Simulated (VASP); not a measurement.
Here is a VASP 6.6.1 calculation.

Contents of INCAR:

```
ALGO = Normal ; EDIFF = 1E-6
ENCUT = 520 ; GGA = PS
ISIF = 2 ; ISMEAR = -1
ISYM = 0 ; LASPH = T
LCHARG = F ; LREAL = Auto
LWAVE = F ; NBANDS = 246
NELM = 80 ; PREC = Accurate
SIGMA = 0.05
```

File KPOINTS:

```
Automatic mesh
0
Gamma
  1 1 1
  0.25 0.25 0.25
```

File POSCAR:

```
AlN
1.0
    9.3414480000      0.0000000000      0.0000000000
    0.0000000000     10.7865750000      0.0000000000
    0.0000000000      0.0000000000      9.9670570000
Al N
48 48
Direct
    0.1666670000      0.0833330000      0.2485000000
    0.1666670000      0.0833330000      0.7485000000
    0.0000000000      0.3333330000      0.2485000000
    0.0000000000      0.3333330000      0.7485000000
    0.5000000000      0.0833330000      0.2485000000
    0.5000000000      0.0833330000      0.7485000000
    0.3333330000      0.3333330000      0.2485000000
    0.3333330000      0.3333330000      0.7485000000
    0.1666670000      0.5833330000      0.2485000000
    0.1666670000      0.5833330000      0.7485000000
    0.0000000000      0.8333330000      0.2485000000
    0.0000000000      0.8333330000      0.7485000000
    0.8333330000      0.0833330000      0.2485000000
    0.8333330000      0.0833330000      0.7485000000
    0.6666670000      0.3333330000      0.2485000000
    0.6666670000      0.3333330000      0.7485000000
    0.5000000000      0.5833330000      0.2485000000
    0.5000000000      0.5833330000      0.7485000000
    0.3333330000      0.8333330000      0.2485000000
    0.3333330000      0.8333330000      0.7485000000
    0.8333330000      0.5833330000      0.2485000000
    0.8333330000      0.5833330000      0.7485000000
    0.6666670000      0.8333330000      0.2485000000
    0.6666670000      0.8333330000      0.7485000000
    0.0000000000      0.1666670000      0.4985000000
    0.0000000000      0.1666670000      0.9985000000
    0.3333330000      0.1666670000      0.4985000000
    0.3333330000      0.1666670000      0.9985000000
    0.1666670000      0.4166670000      0.4985000000
    0.1666670000      0.4166670000      0.9985000000
    0.0000000000      0.6666670000      0.4985000000
    0.0000000000      0.6666670000      0.9985000000
    0.6666670000      0.1666670000      0.4985000000
    0.6666670000      0.1666670000      0.9985000000
    0.5000000000      0.4166670000      0.4985000000
    0.5000000000      0.4166670000      0.9985000000
    0.3333330000      0.6666670000      0.4985000000
    0.3333330000      0.6666670000      0.9985000000
    0.1666670000      0.9166670000      0.4985000000
    0.1666670000      0.9166670000      0.9985000000
    0.8333330000      0.4166670000      0.4985000000
    0.8333330000      0.4166670000      0.9985000000
    0.6666670000      0.6666670000      0.4985000000
    0.6666670000      0.6666670000      0.9985000000
    0.5000000000      0.9166670000      0.4985000000
    0.5000000000      0.9166670000      0.9985000000
    0.8333330000      0.9166670000      0.4985000000
    0.8333330000      0.9166670000      0.9985000000
    0.0000000000      0.1666670000      0.1895000000
    0.0000000000      0.1666670000      0.6895000000
    0.3333330000      0.1666670000      0.1895000000
    0.3333330000      0.1666670000      0.6895000000
    0.1666670000      0.4166670000      0.1895000000
    0.1666670000      0.4166670000      0.6895000000
    0.0000000000      0.6666670000      0.1895000000
    0.0000000000      0.6666670000      0.6895000000
    0.6666670000      0.1666670000      0.1895000000
    0.6666670000      0.1666670000      0.6895000000
    0.5000000000      0.4166670000      0.1895000000
    0.5000000000      0.4166670000      0.6895000000
    0.3333330000      0.6666670000      0.1895000000
    0.3333330000      0.6666670000      0.6895000000
    0.1666670000      0.9166670000      0.1895000000
    0.1666670000      0.9166670000      0.6895000000
    0.8333330000      0.4166670000      0.1895000000
    0.8333330000      0.4166670000      0.6895000000
    0.6666670000      0.6666670000      0.1895000000
    0.6666670000      0.6666670000      0.6895000000
    0.5000000000      0.9166670000      0.1895000000
    0.5000000000      0.9166670000      0.6895000000
    0.8333330000      0.9166670000      0.1895000000
    0.8333330000      0.9166670000      0.6895000000
    0.1666670000      0.0833330000      0.4395000000
    0.1666670000      0.0833330000      0.9395000000
    0.0000000000      0.3333330000      0.4395000000
    0.0000000000      0.3333330000      0.9395000000
    0.5000000000      0.0833330000      0.4395000000
    0.5000000000      0.0833330000      0.9395000000
    0.3333330000      0.3333330000      0.4395000000
    0.3333330000      0.3333330000      0.9395000000
    0.1666670000      0.5833330000      0.4395000000
    0.1666670000      0.5833330000      0.9395000000
    0.0000000000      0.8333330000      0.4395000000
    0.0000000000      0.8333330000      0.9395000000
    0.8333330000      0.0833330000      0.4395000000
    0.8333330000      0.0833330000      0.9395000000
    0.6666670000      0.3333330000      0.4395000000
    0.6666670000      0.3333330000      0.9395000000
    0.5000000000      0.5833330000      0.4395000000
    0.5000000000      0.5833330000      0.9395000000
    0.3333330000      0.8333330000      0.4395000000
    0.3333330000      0.8333330000      0.9395000000
    0.8333330000      0.5833330000      0.4395000000
    0.8333330000      0.5833330000      0.9395000000
    0.6666670000      0.8333330000      0.4395000000
    0.6666670000      0.8333330000      0.9395000000
```

Potentials or basis: VASP PAW PBE potentials, release 64 (Al, N).

Command:

```sh
$ cat potpaw_PBE.64/Al/POTCAR potpaw_PBE.64/N/POTCAR > POTCAR
$ mpirun -np 1 vasp_std > vasp.out
```

Q: What does it give for the pressure?

A: 0.0 GPa.

Q: Estimate the largest force.

A: 0.005 eV/Å.

Forces on the atoms (eV/Å):
```
Al   0.005  0.001  0.000
Al   0.005  0.001  0.000
Al   0.000  0.003  0.001
Al   0.000  0.003  0.001
Al   0.000  0.003  0.001
Al   0.000  0.003  0.001
Al  -0.005  0.001  0.000
Al  -0.005  0.001  0.000
Al   0.005  0.001  0.000
Al   0.004  0.001  0.000
Al   0.000  0.003  0.001
Al   0.000  0.003  0.001
Al  -0.005  0.001  0.000
Al  -0.005  0.001  0.000
Al   0.005  0.001  0.000
Al   0.005  0.001  0.000
Al   0.000  0.003  0.001
Al   0.000  0.003  0.001
Al  -0.005  0.001  0.000
Al  -0.005  0.001  0.000
Al  -0.005  0.001  0.000
Al  -0.005  0.001  0.000
Al   0.005  0.001  0.000
Al   0.005  0.001  0.000
Al   0.000 -0.003  0.001
Al   0.000 -0.003  0.001
Al  -0.005 -0.001  0.000
Al  -0.004 -0.001  0.000
Al   0.005 -0.001  0.000
Al   0.005 -0.001  0.000
Al   0.000 -0.003  0.001
Al   0.000 -0.003  0.001
Al   0.004 -0.001  0.000
Al   0.004 -0.001  0.000
Al   0.000 -0.003  0.001
Al   0.000 -0.003  0.001
Al  -0.005 -0.001  0.000
Al  -0.005 -0.001  0.000
Al   0.005 -0.001  0.000
Al   0.005 -0.001  0.000
Al  -0.005 -0.001  0.000
Al  -0.005 -0.001  0.000
Al   0.005 -0.001  0.000
Al   0.005 -0.001  0.000
Al   0.000 -0.003  0.001
Al   0.000 -0.003  0.001
Al  -0.005 -0.001  0.000
Al  -0.005 -0.001  0.000
N    0.000  0.001 -0.001
N    0.000  0.001 -0.001
N    0.000  0.001  0.000
N    0.000  0.001  0.000
N    0.000  0.001  0.000
N    0.000  0.001  0.000
N    0.000  0.001 -0.001
N    0.000  0.001 -0.001
N    0.000  0.001  0.000
N    0.000  0.001  0.000
N    0.000  0.001 -0.001
N    0.000  0.001 -0.001
N    0.000  0.001  0.000
N    0.000  0.001  0.000
N    0.000  0.001  0.000
N    0.000  0.001  0.000
N    0.000  0.001  0.000
N    0.000  0.001  0.000
N    0.000  0.001  0.000
N    0.000  0.001  0.000
N    0.000  0.001 -0.001
N    0.000  0.001 -0.001
N    0.000  0.001  0.000
N    0.000  0.001  0.000
N    0.000 -0.001  0.000
N    0.000 -0.001  0.000
N    0.000 -0.001 -0.001
N    0.000 -0.001 -0.001
N    0.000 -0.001 -0.001
N    0.000 -0.001 -0.001
N    0.000 -0.001  0.000
N    0.000 -0.001  0.000
N    0.000 -0.001  0.000
N    0.000 -0.001  0.000
N    0.000 -0.001 -0.001
N    0.000 -0.001 -0.001
N    0.000 -0.001  0.000
N    0.000 -0.001  0.000
N    0.000 -0.001  0.000
N    0.000 -0.001  0.000
N    0.000 -0.001 -0.001
N    0.000 -0.001 -0.001
N    0.000 -0.001  0.000
N    0.000 -0.001  0.000
N    0.000 -0.001  0.000
N    0.000 -0.001  0.000
N    0.000 -0.001  0.000
N    0.000 -0.001  0.000
```

Caveat: the PAW data sets were made with another functional, which shifts forces and pressure a little.

The PBEsol single point behind this (96 atoms in its input) took 31 min (wall time) on one MPI rank of Intel Xeon Platinum 8259CL (Skylake/Cascade Lake). The host was shared with other jobs.
